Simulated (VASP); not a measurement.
# SiW4 (Pm-3m) in VASP: single point with PBE

Aim: the single point of SiW4 with PBE.

Everything below comes from runs of VASP 6.6.1. Logs are shortened: lines on timing, memory, paths and dates and some standing lists are left out, and cuts for length are marked.

### 1 The cell of the first run

It takes space group Pm-3m (No. 221, cubic). Conventional cell: a = 4.625 Å, b = 4.625 Å, c = 4.625 Å, α = 90.00°, β = 90.00°, γ = 90.00°. Within 4.3 Å of Si (site symmetry m-3m) lie 20 W at 3.27 to 4.01 Å. Within 3.1 Å of W (site symmetry 4/mmm) lie 2 W at 2.31 Å. W (site symmetry m-3m) has 6 W at 2.31 Å within 3.1 Å.

The cell was generated, and may not be a known phase.

### 2 Single point, PBE

The input, INCAR:

```
  PREC = Accurate
  ENCUT = 500
  EDIFF = 1E-6
  ISMEAR = 0
  SIGMA = 0.1
  LREAL = False
  LASPH = True
  NELM = 120
  ALGO = Normal
  ISIF = 2
  LWAVE = False
  LCHARG = False
  GGA = PE
  NBANDS = 38
  GGA_COMPAT = False
```

The input, KPOINTS:

```
Automatic mesh
0
Gamma
  4 4 4
```

The input, POSCAR:

```
SiW4
1.0
    4.6245988500      0.0000000000      0.0000000000
    0.0000000000      4.6245988500      0.0000000000
    0.0000000000      0.0000000000      4.6245988500
Si W
1 4
Direct
    0.0000000000      0.0000000000      0.0000000000
    0.0000000000      0.5000000000      0.5000000000
    0.5000000000      0.0000000000      0.5000000000
    0.5000000000      0.5000000000      0.0000000000
    0.5000000000      0.5000000000      0.5000000000
```

Potentials or basis: VASP PAW PBE potentials, release 64 (Si, W_sv).

The run is started by

```sh
$ cat potpaw_PBE.64/Si/POTCAR potpaw_PBE.64/W_sv/POTCAR > POTCAR
$ mpirun -np 1 vasp_std > vasp.out
```

OUTCAR:

```text
PREC = Accurate
   ENCUT = 500
   EDIFF = 1E-6
   ISMEAR = 0
   LREAL = False
   LASPH = True
   NELM = 120
   ISIF = 2
   GGA = PE

 ion  position               nearest neighbor table
   1  0.000  0.000  0.000-   2 3.27   3 3.27   4 3.27   2 3.27   3 3.27   2 3.27   4 3.27   2 3.27
                             3 3.27   4 3.27   3 3.27   4 3.27
   2  0.000  0.500  0.500-   5 2.31   5 2.31   4 3.27   1 3.27   1 3.27   4 3.27   1 3.27   3 3.27
                             1 3.27   3 3.27   4 3.27   3 3.27   4 3.27   3 3.27
   3  0.500  0.000  0.500-   5 2.31   5 2.31   4 3.27   1 3.27   1 3.27   4 3.27   2 3.27   4 3.27
                             2 3.27   4 3.27   1 3.27   2 3.27   1 3.27   2 3.27
   4  0.500  0.500  0.000-   5 2.31   5 2.31   3 3.27   1 3.27   2 3.27   3 3.27   2 3.27   1 3.27
                             3 3.27   3 3.27   1 3.27   2 3.27   2 3.27   1 3.27
   5  0.500  0.500  0.500-   2 2.31   3 2.31   4 2.31   4 2.31   3 2.31   2 2.31

  LATTYP: Found a simple cubic cell.
 ALAT       =     4.6245988500

  Lattice vectors:

 A1 = (   4.6245988500,   0.0000000000,   0.0000000000)
 A2 = (   0.0000000000,   4.6245988500,   0.0000000000)
 A3 = (   0.0000000000,   0.0000000000,   4.6245988500)

Analysis of symmetry for initial positions (statically):
=====================================================================
 Subroutine PRICEL returns:
 Original cell was already a primitive cell.

 Routine SETGRP: Setting up the symmetry group for a
 simple cubic supercell.

 Subroutine GETGRP returns: Found 48 space group operations
 (whereof 48 operations were pure point group operations)
 out of a pool of 48 trial point group operations.

The static configuration has the point symmetry O_h .

Analysis of symmetry for dynamics (positions and initial velocities):
=====================================================================
 Subroutine PRICEL returns:
 Original cell was already a primitive cell.

 Routine SETGRP: Setting up the symmetry group for a
 simple cubic supercell.

 Subroutine GETGRP returns: Found 48 space group operations
 (whereof 48 operations were pure point group operations)
 out of a pool of 48 trial point group operations.

The dynamic configuration has the point symmetry O_h .

 Subroutine INISYM returns: Found 48 space group operations
 (whereof 48 operations are pure point group operations),
 and found     1 'primitive' translations

----------------------------------------------------------------------------------------

                                     Primitive cell

  volume of cell :      98.9059

  direct lattice vectors                    reciprocal lattice vectors
     4.624598850  0.000000000  0.000000000     0.216234971  0.000000000  0.000000000
     0.000000000  4.624598850  0.000000000     0.000000000  0.216234971  0.000000000
     0.000000000  0.000000000  4.624598850     0.000000000  0.000000000  0.216234971

  length of vectors
     4.624598850  4.624598850  4.624598850     0.216234971  0.216234971  0.216234971

  position of ions in fractional coordinates (direct lattice)
     0.000000000  0.000000000  0.000000000
     0.000000000  0.500000000  0.500000000
     0.500000000  0.000000000  0.500000000
     0.500000000  0.500000000  0.000000000
     0.500000000  0.500000000  0.500000000

  ion indices of the primitive-cell ions
   primitive index   ion index
                 1           1
                 2           2
                 3           3
                 4           4
                 5           5

----------------------------------------------------------------------------------------

 KPOINTS: Automatic mesh

Automatic generation of k-mesh.
 Grid dimensions read from file:
 generate k-points for:    4    4    4

 Generating k-lattice:

  Cartesian coordinates                     Fractional coordinates (reciprocal lattice)
     0.054058743  0.000000000  0.000000000     0.250000000  0.000000000  0.000000000
     0.000000000  0.054058743  0.000000000     0.000000000  0.250000000  0.000000000
     0.000000000  0.000000000  0.054058743     0.000000000  0.000000000  0.250000000

  Length of vectors
     0.054058743  0.054058743  0.054058743

  Shift w.r.t. Gamma in fractional coordinates (k-lattice)
     0.000000000  0.000000000  0.000000000

 Subroutine IBZKPT returns following result:
 ===========================================

 Found     10 irreducible k-points:

 Following reciprocal coordinates:
            Coordinates               Weight
  0.000000  0.000000  0.000000      1.000000
  0.250000  0.000000  0.000000      6.000000
  0.500000  0.000000  0.000000      3.000000
  0.250000  0.250000  0.000000     12.000000
  0.500000  0.250000  0.000000     12.000000
  0.500000  0.500000  0.000000      3.000000
  0.250000  0.250000  0.250000      8.000000
  0.500000  0.250000  0.250000     12.000000
  0.500000  0.500000  0.250000      6.000000
  0.500000  0.500000  0.500000      1.000000
   k-points           NKPTS =     10   k-points in BZ     NKDIM =     10   number of bands    NBANDS=     38
   number of dos      NEDOS =    301   number of ions     NIONS =      5
   total plane-waves  NPLWV =  46656
   dimension x,y,z NGX =    36 NGY =   36 NGZ =   36
   dimension x,y,z NGXF=    72 NGYF=   72 NGZF=   72
   ions per type =               1   4
   NGX,Y,Z   is equivalent  to a cutoff of  12.94, 12.94, 12.94 a.u.
   NGXF,Y,Z  is equivalent  to a cutoff of  25.88, 25.88, 25.88 a.u.
 SYSTEM =  unknown system
   PREC   = accura    normal or accurate (medium, high low for compatibility)
   ISTART =      0    job   : 0-new  1-cont  2-samecut
   ICHARG =      2    charge: 1-file 2-atom 10-const
   ISPIN  =      1    spin polarized calculation?
   LNONCOLLINEAR =      F non collinear calculations
   LSORBIT =      F    spin-orbit coupling
   LASPH  =      T    aspherical Exc in radial PAW
   ENCUT  =  500.0 eV  36.75 Ry    6.06 a.u.   8.43  8.43  8.43*2*pi/ulx,y,z
   NELM   =    120;   NELMIN=  2; NELMDL= -5     # of ELM steps
   EDIFF  = 0.1E-05   stopping-criterion for ELM
   LREAL  =      F    real-space projection
   EDIFFG = 0.1E-04   stopping-criterion for IOM
   NSW    =      0    number of steps for IOM
   IBRION =     -1    ionic relax: 0-MD 1-quasi-New 2-CG
   NFREE  =      0    steps in history (QN), initial steepest desc. (CG)
   ISIF   =      2    stress and relaxation
   ISYM   =      2    0-nonsym 1-usesym 2-fastsym
   POTIM  = 0.5000    time-step for ionic-motion
   TEBEG  =    0.0;   TEEND  =   0.0 temperature during run
   PSTRESS=    0.0 pullay stress
   NELECT =      60.0000    total number of electrons
   NUPDOWN=      -1.0000    fix difference up-down
   EMIN   =  10.00;   EMAX   =-10.00  energy-range for DOS
   EFERMI =   0.00;   METHOD = LEGACY
   ISMEAR =     0;   SIGMA  =   0.10  broadening in eV -4-tet -1-fermi 0-gaus
   EFERMI_NEDOS =   21; number of points for ismear=-14 and -15
   IALGO  =     38    algorithm
   IMIX   =      4    mixing-type and parameters
     AMIX     =   0.40;   BMIX     =  1.00
     AMIX_MAG =   1.60;   BMIX_MAG =  1.00
  volume/ion in A,a.u.               =      19.78       133.49
  Fermi-wavevector in a.u.,A,eV,Ry     =   1.385855  2.618887 26.131275  1.920595
  Thomas-Fermi vector in A             =   2.510226
   LORBIT       =      0    0 simple, 1 ext, 2 COOP (PROOUT), +10 PAW based schemes
   GGA     = PE    functional components
   LHFCALC =     F    Hartree Fock is set to
   AEXX    =    0.0000 exact exchange contribution
   IVDW    =     0    specifies the selected vdW correction
   LEPSILON=     F    determine dielectric tensor
   LRPA    =     F    only Hartree local field effects (RPA)
 non-spin polarized calculation
 Gauss-broadening in eV      SIGMA  =   0.10
  energy-cutoff  :      500.00
  volume of cell :       98.91
 maximum number of plane-waves:      2522
 NGX is ok and might be reduce to    36

 number of electron      60.0000014 magnetization

 Free energy of the ion-electron system (eV)
  ---------------------------------------------------
  ext. energy  EPLUGINS =         0.00000000
  ---------------------------------------------------
  free energy    TOTEN  =       -44.48704355 eV

  energy without entropy =      -44.42690733  energy(sigma->0) =      -44.45697544

 E-fermi :   8.0605     XC(G=0): -11.6767

 val. band max:        8.0488958323   @ k =   0.5000   0.5000   0.2500
 cond. band min:       8.0814725102   @ k =   0.2500   0.2500   0.2500
 fundamental gap:      0.0325766779
 Fermi energy:         8.0605481086

 k-point     1 :       0.0000    0.0000    0.0000
  band No.  band energies     occupation
      1     -66.4678      2.00000
      2     -66.3348      2.00000
      3     -66.3348      2.00000
      4     -65.2898      2.00000
      5     -32.1758      2.00000
      6     -32.1758      2.00000
[... 30 lines left out ...]
     37      11.7778      0.00000
     38      11.7778      0.00000

 k-point     2 :       0.2500    0.0000    0.0000
  band No.  band energies     occupation
      1     -66.4483      2.00000
      2     -66.3373      2.00000
      3     -66.3348      2.00000
      4     -65.3093      2.00000
      5     -32.1665      2.00000
      6     -32.1665      2.00000
[... 30 lines left out ...]
     37      11.5724      0.00000
     38      11.9366      0.00000

 k-point     3 :       0.5000    0.0000    0.0000
  band No.  band energies     occupation
      1     -66.4269      2.00000
      2     -66.3412      2.00000
      3     -66.3348      2.00000
      4     -65.3294      2.00000
      5     -32.1570      2.00000
      6     -32.1570      2.00000
[... 30 lines left out ...]
     37      10.9196      0.00000
[... 207 lines left out ...]
 k-point     9 :       0.5000    0.5000    0.2500
  band No.  band energies     occupation
      1     -66.3625      2.00000
      2     -66.3412      2.00000
      3     -66.3412      2.00000
      4     -65.3952      2.00000
      5     -31.6995      2.00000
      6     -30.8662      2.00000
[... 30 lines left out ...]
     37       9.7401      0.00000
     38       9.7401      0.00000

 k-point    10 :       0.5000    0.5000    0.5000
  band No.  band energies     occupation
      1     -66.3411      2.00000
      2     -66.3411      2.00000
      3     -66.3411      2.00000
      4     -65.4192      2.00000
      5     -30.9063      2.00000
      6     -30.7875      2.00000
[... 30 lines left out ...]
     37       8.8492      0.00000
     38       8.8492      0.00000

------------------------ aborting loop because EDIFF is reached ----------------------------------------

  FORCE on cell =-STRESS in cart. coord.  units (eV):
  Direction    XX          YY          ZZ          XY          YZ          ZX
  --------------------------------------------------------------------------------------
  -------------------------------------------------------------------------------------
  Total       10.1992766     10.1992766     10.1992766     -0.0000000      0.0000000     -0.0000000
  in kB      165.2181489    165.2181489    165.2181489     -0.0000000      0.0000000     -0.0000000
  external PRESSURE =     165.2181489 kB  Pullay stress =       0.0000000 kB

 VOLUME and BASIS-vectors are now :
 -----------------------------------------------------------------------------
  energy-cutoff  :      500.00
  volume of cell :       98.91
      direct lattice vectors                 reciprocal lattice vectors
     4.624598850  0.000000000  0.000000000     0.216234971  0.000000000  0.000000000
     0.000000000  4.624598850  0.000000000     0.000000000  0.216234971  0.000000000
     0.000000000  0.000000000  4.624598850     0.000000000  0.000000000  0.216234971

 POSITION                                       TOTAL-FORCE (eV/Angst)
 -----------------------------------------------------------------------------------
      0.00000      0.00000      0.00000         0.000000      0.000000      0.000000
      0.00000      2.31230      2.31230         0.000000      0.000000      0.000000
      2.31230      0.00000      2.31230         0.000000      0.000000      0.000000
      2.31230      2.31230      0.00000         0.000000      0.000000      0.000000
      2.31230      2.31230      2.31230         0.000000      0.000000      0.000000
 -----------------------------------------------------------------------------------
    total drift:                                0.000000      0.000000      0.000000

  FREE ENERGIE OF THE ION-ELECTRON SYSTEM (eV)
  ---------------------------------------------------
  free  energy   TOTEN  =       -44.4870435538 eV

  energy  without entropy=      -44.4269073279  energy(sigma->0) =      -44.45697544
```

It took 60 s on 1 thread of Intel Xeon (Emerald Rapids), shared host; peak memory 0.21 GiB.

What came out:

| Quantity | Value |
| --- | --- |
| Free energy | -44.4870 eV |
| Pressure | 16.5 GPa |
| Band gap on the k mesh | zero (bands 30 and 31 overlap by 0.83 eV) |

Caveat: the cell stands under pressure; spin-orbit coupling is left out, which moves the levels of the heavy elements.

The gap in the log of VASP goes by the Fermi energy; the results here count the filled bands.